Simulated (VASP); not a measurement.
## PtS2: single point with PBE+D3(BJ)

PtS2, a slab with vacuum:

```xyz
3
Lattice="3.5410 0.0000 0.0000 -1.7705 3.0666 0.0000 0.0000 0.0000 30.8255" Properties=species:S:1:pos:R:3 pbc="T T T"
S     1.7705    1.0222   14.1492
S     0.0000    2.0444   16.6762
Pt    0.0000    0.0000   15.4127
```

* Program: VASP 6.6.1
* Task: single point
* Functional: PBE
* Dispersion: D3(BJ)
* Potentials or basis: VASP PAW PBE potentials, release 64 (S, Pt)
* Cutoff: 520 eV
* k mesh: 9 × 9 × 1
* Occupations: gaussian, width 0.02 eV
* Spin: no spin polarisation
* Dipole correction: yes
* Further INCAR settings: ALGO = Normal; EDIFF = 1e-07; NBANDS = 18

| Item | Value |
| --- | --- |
| Largest force | 0.309 eV/Å |
| Band gap on the k mesh | 1.81 eV (least direct gap 1.90 eV) |
| Dispersion energy per atom | -0.275 eV |

Forces on the atoms (eV/Å):
```
S    0.000  0.000  0.309
S    0.000  0.000 -0.309
Pt   0.000  0.000  0.000
```

Levels at points of the mesh, in eV from the valence-band top:
```
           k point  band 9  band 10  band 11  band 12  band 13  band 14
(0.00, 0.00, 0.00)   -0.69    -0.17    -0.17     3.20     3.20     5.43
```

Run time: 4.3 min on 1 thread of Intel(R) Xeon(R) Processor (Emerald Rapids) (shared host), peak memory 0.46 GiB.

Caveat: spin-orbit coupling is left out, which moves the levels of the heavy elements.
